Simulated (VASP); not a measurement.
# Ba16Ti15O48 (a cell with a defect) in VASP: single point with PBE

Aim: the single point of Ba16Ti15O48 (a cell with a defect) with PBE.

Everything below comes from runs of VASP 6.6.1. Logs are shortened: lines on timing, memory, paths and dates and some standing lists are left out, and cuts for length are marked.

### 1 The cell of the first run

The cell holds a defect, 79 atoms: a = 11.587 Å, b = 11.587 Å, c = 11.270 Å, α = 60.90°, β = 60.90°, γ = 58.20°.

### 2 Single point, PBE

File INCAR:

```
SYSTEM = Ba16Ti15O48
PREC = Accurate
ENCUT = 520
EDIFF = 1E-6
ISMEAR = -1
SIGMA = 0.01
LREAL = Auto
LASPH = .True.
NELM = 120
ALGO = Normal
ISIF = 2
LWAVE = .False.
LCHARG = .False.
GGA = PE
NELECT = 632.0
NBANDS = 359
GGA_COMPAT = .False.
```

File KPOINTS:

```
regular mesh
0
Gamma
  1 1 1
  0 0 0
```

File POSCAR:

```
Ba16Ti15O48
1.0
    0.0000000000      7.9691230600      8.4107998800
    7.9691230600      0.0000000000      8.4107998800
    7.9691230600      7.9691230600      0.0000000000
Ba Ti O
16 15 48
Direct
    0.1488663195      0.1458238290      0.1029398587
    0.4086017662      0.4025474907      0.3534325272
    0.1488863144      0.1458146692      0.6023259708
    0.4086028361      0.4025346216      0.8354183353
    0.1491249816      0.6470958706      0.1018734007
    0.4080839365      0.8783739511      0.3567302140
    0.1669933658      0.6434051060      0.5947874589
    0.3994387681      0.8957271740      0.8523805293
    0.6525644477      0.1428324265      0.1022825410
    0.8827333297      0.4017332305      0.3577338388
    0.6495149341      0.1625620088      0.5939531888
    0.8983345530      0.3961541921      0.8527258717
    0.6453424833      0.6400294677      0.1200820490
    0.9004411703      0.8953571394      0.3501779161
    0.6453183818      0.6400160753      0.5944915376
    0.9004243506      0.8953631941      0.8540089358
    0.0335852059      0.0229295812      0.4716878758
    0.2850142345      0.2676089273      0.2236866580
    0.0225049072      0.0218415027      0.9778115191
    0.2780200222      0.2639785884      0.7289793209
    0.0340430851      0.5171751856      0.4735309383
    0.2816095220      0.7751322314      0.2186451900
    0.0340433200      0.5171968623      0.9752154327
    0.2815604676      0.7751525420      0.7245479347
    0.5333892423      0.0182784836      0.4762805735
    0.7818663939      0.2747041526      0.2244117568
    0.5333893504      0.0182992404      0.9719699794
    0.7819291808      0.2746600773      0.7189299509
    0.7815578769      0.7610477186      0.2286945454
    0.5330486465      0.5235056916      0.9716927229
    0.7846554498      0.7679063565      0.7236996572
    0.1316233254      0.3937451679      0.1122208919
    0.3824784390      0.1448223317      0.3605044890
    0.1315336833      0.3937873154      0.3623172647
    0.3825148773      0.1448340278      0.1121754209
    0.1343530683      0.1369586435      0.3643201918
    0.3826806760      0.3852309258      0.1160616444
    0.1315987299      0.3926321574      0.6123469533
    0.3811458276      0.1412133548      0.8640514960
    0.1315113355      0.3927531392      0.8632894026
    0.3812115162      0.1411408000      0.6136104762
    0.1317499476      0.1352522860      0.8665068707
    0.3756181566      0.3765050180      0.6239259021
    0.1334882089      0.8914898059      0.1112637697
    0.3753626149      0.6554181935      0.3469667417
    0.1351260331      0.8955139346      0.3598383000
    0.3870202176      0.6433114880      0.1068675500
    0.1346065419      0.6329251101      0.3669692747
    0.3850784607      0.8905684446      0.1097262956
    0.1351326556      0.8954792054      0.6095227802
    0.3870164895      0.6433297133      0.8628111783
    0.1335251162      0.8914924024      0.8637482770
    0.3754232283      0.6553754945      0.6222324033
    0.1345969936      0.6329665283      0.8654684742
    0.3850563927      0.8905704050      0.6145729387
    0.6382040329      0.3927656417      0.1056807830
    0.8920697662      0.1388499957      0.3586587551
    0.6526698747      0.3778369575      0.3447627815
    0.8871679173      0.1380564589      0.1101297232
    0.6324791882      0.1356365899      0.3677333135
    0.8892726763      0.3865483306      0.1103576692
    0.6526571412      0.3778642787      0.6247132055
    0.8872059099      0.1381100309      0.8645883816
    0.6381642662      0.3927897681      0.8633605036
    0.8920777625      0.1388629837      0.6104162102
    0.6325279017      0.1356262910      0.8641017135
    0.8892654663      0.3865673464      0.6137827992
    0.6352751425      0.9009141040      0.1036272667
    0.8915282455      0.6459049650      0.3585387142
    0.6352767642      0.9009566674      0.3600476939
    0.8915931244      0.6457985374      0.1040866189
    0.6590489679      0.6643285325      0.3382860975
    0.8861841737      0.8907022491      0.1114960035
    0.6333282312      0.8937787945      0.6115412211
    0.8814579371      0.6441488622      0.8619158684
    0.6332988043      0.8939040857      0.8611741440
    0.8815829530      0.6440453868      0.6125029877
    0.6343055165      0.6370012634      0.8643618041
    0.8835009700      0.8843762201      0.6160258537
```

Potentials or basis: VASP PAW PBE potentials, release 64 (Ba_sv, Ti_sv, O).

On the command line:

```sh
cat potpaw_PBE.64/Ba_sv/POTCAR potpaw_PBE.64/Ti_sv/POTCAR potpaw_PBE.64/O/POTCAR > POTCAR
mpirun -np 1 vasp_gam > vasp.out
```

OUTCAR:

```text
SYSTEM = Ba16Ti15O48
   PREC = Accurate
   ENCUT = 520
   EDIFF = 1E-6
   ISMEAR = -1
   LREAL = Auto
   LASPH = .True.
   NELM = 120
   ISIF = 2
   GGA = PE
   NELECT = 632.0

 ion  position               nearest neighbor table
   1  0.149  0.146  0.103-  39 2.73  35 2.75  49 2.77  40 2.82  36 2.82  32 2.82  61 2.82  42 2.83
                            46 2.95  57 2.98  44 3.00  59 3.04  26 3.44  17 3.45  22 3.47  23 3.49
   2  0.409  0.403  0.353-  58 2.64  45 2.71  43 2.76  56 2.77  60 2.79  47 2.82  48 2.87  37 2.94
                            41 3.06  33 3.12  38 3.13  34 3.22  22 3.49  26 3.50  21 3.52  20 3.54
   3  0.149  0.146  0.602-  41 2.73  33 2.75  55 2.77  38 2.81  36 2.82  34 2.82  67 2.82  42 2.83
                            50 2.95  65 2.97  52 3.00  63 3.04  28 3.44  17 3.45  24 3.47  21 3.49
   4  0.409  0.403  0.835-  62 2.64  53 2.71  43 2.76  64 2.77  66 2.79  51 2.82  54 2.87  37 2.94
                            39 3.06  35 3.12  40 3.13  32 3.22  24 3.49  28 3.50  23 3.52  20 3.54
   5  0.149  0.647  0.102-  51 2.76  47 2.76  52 2.79  44 2.79  37 2.80  54 2.84  48 2.84  73 2.86
                            71 2.98  69 2.98  34 2.99  32 2.99  29 3.45  23 3.48  21 3.48  19 3.51
   6  0.408  0.878  0.357-  72 2.64  70 2.80  68 2.80  49 2.85  55 2.85  45 2.86  53 2.86  35 2.96
                            33 2.96  36 3.00  46 3.05  50 3.05  22 3.45  24 3.45  29 3.51  17 3.51
   7  0.167  0.643  0.595-  45 2.66  53 2.66  43 2.72  50 2.82  46 2.82  48 2.83  54 2.83  79 2.98
                            40 3.04  38 3.04  77 3.21  75 3.21  24 3.53  22 3.53  17 3.56  20 3.57
   8  0.399  0.896  0.852-  76 2.75  74 2.75  78 2.79  55 2.80  49 2.80  41 2.80  39 2.80  42 2.87
                            51 2.95  47 2.95  52 3.05  44 3.05  22 3.43  24 3.43  20 3.45  30 3.49
   9  0.653  0.143  0.102-  59 2.73  63 2.73  73 2.74  64 2.83  56 2.83  66 2.85  60 2.85  37 2.90
[... 79 lines left out ...]
  66  0.633  0.136  0.864-  27 1.82  28 2.43   4 2.79  11 2.82   9 2.85  16 2.87
  67  0.889  0.387  0.614-  28 1.84  21 2.32  12 2.80  15 2.81   3 2.82  10 2.84
  68  0.635  0.901  0.104-  27 1.87  29 2.17   6 2.80  13 2.88   9 2.91  16 2.99
  69  0.892  0.646  0.359-  29 1.92  21 2.06  15 2.80  10 2.89  14 2.90   5 2.98
  70  0.635  0.901  0.360-  25 1.87  29 2.17   6 2.80  15 2.88   9 2.91  14 2.99
  71  0.892  0.646  0.104-  29 1.92  23 2.06  13 2.80  10 2.89  16 2.90   5 2.98
  72  0.659  0.664  0.338-  29 1.85   6 2.64  15 2.69  13 2.69  10 2.76
  73  0.886  0.891  0.111-  29 1.98  19 2.25   9 2.74  16 2.80  14 2.80   5 2.86
  74  0.633  0.894  0.612-  25 1.89  31 2.11   8 2.75  15 2.97  14 3.07  11 3.12
  75  0.881  0.644  0.862-  31 1.89  23 2.13  12 2.83  13 2.87  16 2.99   7 3.21
  76  0.633  0.894  0.861-  27 1.89  31 2.11   8 2.75  13 2.97  16 3.07  11 3.12
  77  0.882  0.644  0.613-  31 1.89  21 2.13  12 2.82  15 2.87  14 2.99   7 3.21
  78  0.634  0.637  0.864-  30 1.81  31 2.37   8 2.79  12 2.85  13 2.96  15 2.97
  79  0.884  0.884  0.616-  31 1.81  17 2.43  14 2.85  16 2.85  11 2.91   7 2.98

  LATTYP: Found a body centered tetragonal cell.
 ALAT       =    11.2700419117
 C/A-ratio  =     1.4925942505

  Lattice vectors:

 A1 = (  -7.9691230600,   0.0000000000,   8.4107998800)
 A2 = (   7.9691230600,   0.0000000000,   8.4107998800)
 A3 = (   0.0000000000,   7.9691230600,  -8.4107998800)

Analysis of symmetry for initial positions (statically):
=====================================================================
 Subroutine PRICEL returns:
 Original cell was already a primitive cell.

 Routine SETGRP: Setting up the symmetry group for a
 body centered tetragonal supercell.

 Subroutine GETGRP returns: Found  1 space group operations
 (whereof  1 operations were pure point group operations)
 out of a pool of 16 trial point group operations.

The static configuration has the point symmetry C_1 .

Analysis of symmetry for dynamics (positions and initial velocities):
=====================================================================
 Subroutine PRICEL returns:
 Original cell was already a primitive cell.
[... 214 lines left out ...]

 Found      1 irreducible k-points:

 Following reciprocal coordinates:
            Coordinates               Weight
  0.000000  0.000000  0.000000      1.000000
   k-points           NKPTS =      1   k-points in BZ     NKDIM =      1   number of bands    NBANDS=    359
   number of dos      NEDOS =    301   number of ions     NIONS =     79
   total plane-waves  NPLWV = 680400
   dimension x,y,z NGX =    90 NGY =   90 NGZ =   84
   dimension x,y,z NGXF=   180 NGYF=  180 NGZF=  168
   ions per type =              16  15  48
   NGX,Y,Z   is equivalent  to a cutoff of  12.91, 12.91, 12.39 a.u.
   NGXF,Y,Z  is equivalent  to a cutoff of  25.83, 25.83, 24.78 a.u.
 SYSTEM =  Ba16Ti15O48
   PREC   = accura    normal or accurate (medium, high low for compatibility)
   ISTART =      0    job   : 0-new  1-cont  2-samecut
   ICHARG =      2    charge: 1-file 2-atom 10-const
   ISPIN  =      1    spin polarized calculation?
   LNONCOLLINEAR =      F non collinear calculations
   LSORBIT =      F    spin-orbit coupling
   LASPH  =      T    aspherical Exc in radial PAW
   ENCUT  =  520.0 eV  38.22 Ry    6.18 a.u.  21.54 21.54 20.95*2*pi/ulx,y,z
   NELM   =    120;   NELMIN=  2; NELMDL= -5     # of ELM steps
   EDIFF  = 0.1E-05   stopping-criterion for ELM
   LREAL  =      T    real-space projection
   EDIFFG = 0.1E-04   stopping-criterion for IOM
   NSW    =      0    number of steps for IOM
   IBRION =     -1    ionic relax: 0-MD 1-quasi-New 2-CG
   NFREE  =      0    steps in history (QN), initial steepest desc. (CG)
   ISIF   =      2    stress and relaxation
   ISYM   =      2    0-nonsym 1-usesym 2-fastsym
   POTIM  = 0.5000    time-step for ionic-motion
   TEBEG  =    0.0;   TEEND  =   0.0 temperature during run
   PSTRESS=    0.0 pullay stress
   NELECT =     632.0000    total number of electrons
   NUPDOWN=      -1.0000    fix difference up-down
   EMIN   =  10.00;   EMAX   =-10.00  energy-range for DOS
   EFERMI =   0.00;   METHOD = LEGACY
   ISMEAR =    -1;   SIGMA  =   0.01  broadening in eV -4-tet -1-fermi 0-gaus
   EFERMI_NEDOS =   21; number of points for ismear=-14 and -15
   IALGO  =     38    algorithm
   IMIX   =      4    mixing-type and parameters
     AMIX     =   0.40;   BMIX     =  1.00
     AMIX_MAG =   1.60;   BMIX_MAG =  1.00
  volume/ion in A,a.u.               =      13.52        91.26
  Fermi-wavevector in a.u.,A,eV,Ry     =   1.374309  2.597068 25.697668  1.888725
  Thomas-Fermi vector in A             =   2.499747
   LORBIT       =      0    0 simple, 1 ext, 2 COOP (PROOUT), +10 PAW based schemes
   GGA     = PE    functional components
   LHFCALC =     F    Hartree Fock is set to
   AEXX    =    0.0000 exact exchange contribution
   IVDW    =     0    specifies the selected vdW correction
   LEPSILON=     F    determine dielectric tensor
   LRPA    =     F    only Hartree local field effects (RPA)
 non-spin polarized calculation
  energy-cutoff  :      520.00
  volume of cell :     1068.29
 maximum number of plane-waves:     14416
 NGX is ok and might be reduce to    90
   NGX = 43   NGY = 43   NGZ = 41

 number of electron     632.0000014 magnetization

 Free energy of the ion-electron system (eV)
  ---------------------------------------------------
  ext. energy  EPLUGINS =         0.00000000
  ---------------------------------------------------
  free energy    TOTEN  =      -604.73425681 eV

  energy without entropy =     -604.73425681  energy(sigma->0) =     -604.73425681

 E-fermi :   3.9245     XC(G=0): -10.9508

 val. band max:        3.6074785858   @ k =   0.0000   0.0000   0.0000
 cond. band min:       5.8917427282   @ k =   0.0000   0.0000   0.0000
 fundamental gap:      2.2842641423
 Fermi energy:         3.9245361716

 k-point     1 :       0.0000    0.0000    0.0000
  band No.  band energies     occupation
      1     -52.9377      2.00000
      2     -52.9311      2.00000
      3     -52.9308      2.00000
      4     -52.9196      2.00000
      5     -52.9181      2.00000
      6     -52.9064      2.00000
[... 320 lines left out ...]
    327       6.8146      0.00000
    328       6.8219      0.00000
 [bands above 328 left out]

------------------------ aborting loop because EDIFF is reached ----------------------------------------

  FORCE on cell =-STRESS in cart. coord.  units (eV):
  Direction    XX          YY          ZZ          XY          YZ          ZX
  --------------------------------------------------------------------------------------
  -------------------------------------------------------------------------------------
  Total       66.3003375     66.2832429     52.1696699     -0.9302040      3.1338023     -3.1276945
  in kB       99.4346981     99.4090602     78.2420660     -1.3950843      4.6999562     -4.6907960
  external PRESSURE =      92.3619414 kB  Pullay stress =       0.0000000 kB

 VOLUME and BASIS-vectors are now :
 -----------------------------------------------------------------------------
  energy-cutoff  :      520.00
  volume of cell :     1068.29
      direct lattice vectors                 reciprocal lattice vectors
     0.000000000  7.969123060  8.410799880    -0.062742161  0.062742161  0.059447378
     7.969123060  0.000000000  8.410799880     0.062742161 -0.062742161  0.059447378
     7.969123060  7.969123060  0.000000000     0.062742161  0.062742161 -0.059447378

 POSITION                                       TOTAL-FORCE (eV/Angst)
 -----------------------------------------------------------------------------------
      1.98243      2.00667      2.47858         0.013418     -0.009853     -0.050831
      6.02450      6.07275      6.82241        -0.004842     -0.052187     -0.101002
      5.96202      5.98650      2.47867         0.009034     -0.014067     -0.052220
      9.86540      9.91376      6.82231         0.051799      0.004086     -0.100941
      5.96863      2.00024      6.69685        -0.000880      0.000633     -0.054639
      9.84270      6.09490     10.82014         0.061448     -0.060161     -0.029518
[... 71 lines left out ...]
     11.96455     11.94306     10.69271        -0.006649      0.001723      0.071698
     11.95689     11.94991     14.86926        -0.001461      0.005159      0.069455
 -----------------------------------------------------------------------------------
    total drift:                                0.006780      0.017296      0.007901

  FREE ENERGIE OF THE ION-ELECTRON SYSTEM (eV)
  ---------------------------------------------------
  free  energy   TOTEN  =      -604.7342568141 eV

  energy  without entropy=     -604.7342568141  energy(sigma->0) =     -604.73425681
```

Wall time 42 min (1 thread of Intel Xeon 8259CL, shared host); peak memory 1.3 GiB.

What came out:

| Property | Result |
| --- | --- |
| Free energy | -604.7343 eV |
| Largest force | 0.115 eV/Å |

Forces on the atoms (eV/Å):
```
Ba   0.013 -0.010 -0.051
Ba  -0.005 -0.052 -0.101
Ba   0.009 -0.014 -0.052
Ba   0.052  0.004 -0.101
Ba  -0.001  0.001 -0.055
Ba   0.061 -0.060 -0.030
Ba   0.041 -0.041 -0.099
Ba   0.013 -0.013 -0.052
Ba   0.038 -0.039 -0.051
Ba  -0.013  0.014 -0.019
Ba  -0.016  0.015 -0.098
Ba   0.015 -0.014 -0.053
Ba  -0.028 -0.050 -0.021
Ba   0.032  0.007 -0.054
Ba   0.051  0.030 -0.022
Ba  -0.009 -0.032 -0.053
Ti   0.026 -0.016 -0.074
Ti   0.047 -0.046 -0.070
Ti   0.003 -0.008 -0.052
Ti   0.026 -0.028 -0.101
Ti   0.032 -0.029 -0.065
Ti   0.003 -0.091 -0.052
Ti   0.025 -0.033 -0.060
Ti   0.083 -0.010 -0.049
Ti   0.033 -0.026 -0.057
Ti  -0.075 -0.003 -0.043
Ti   0.033 -0.032 -0.057
Ti   0.003  0.073 -0.050
Ti   0.021 -0.023  0.050
Ti   0.020 -0.018 -0.071
Ti   0.050 -0.050 -0.070
O   -0.002  0.042  0.019
O   -0.015  0.036  0.019
O   -0.042  0.002  0.019
O   -0.034  0.016  0.018
O   -0.005  0.001  0.076
O   -0.004  0.004  0.064
O   -0.007  0.036  0.040
O   -0.007  0.021  0.044
O   -0.036  0.009  0.039
O   -0.020  0.006  0.044
O   -0.009  0.004  0.049
O   -0.007  0.009  0.066
O   -0.009  0.023  0.043
O   -0.008  0.075  0.046
O   -0.026  0.007  0.024
O   -0.009  0.009  0.032
O    0.000  0.003  0.057
O   -0.003  0.014  0.050
O   -0.006  0.025  0.024
O   -0.009  0.010  0.031
O   -0.020  0.006  0.042
O   -0.070  0.010  0.044
O   -0.007  0.000  0.060
O   -0.016  0.003  0.051
O   -0.007  0.024  0.028
O   -0.008  0.016  0.027
O    0.062  0.009  0.050
O    0.016  0.008  0.045
O   -0.011  0.003  0.054
O   -0.002  0.005  0.048
O   -0.011 -0.062  0.048
O   -0.006 -0.013  0.043
O   -0.024  0.008  0.027
O   -0.016  0.006  0.027
O   -0.003  0.010  0.054
O   -0.004  0.001  0.049
O   -0.008  0.029  0.012
O   -0.009  0.040  0.007
O   -0.028  0.008  0.008
O   -0.038  0.007  0.010
O   -0.016  0.015 -0.023
O   -0.012  0.013 -0.001
O   -0.018  0.037  0.020
O    0.004  0.034  0.018
O   -0.035  0.016  0.020
O   -0.031 -0.004  0.017
O   -0.007  0.002  0.072
O   -0.001  0.005  0.069
```

Caveat: the k points lie up to 0.67 Å⁻¹ apart; the cell carries a net charge on a neutralising background, which shifts energy and pressure; the cell is charged against a uniform background, so pressure and absolute levels hang on convention; spin-orbit coupling is left out, which moves the levels of the heavy elements.
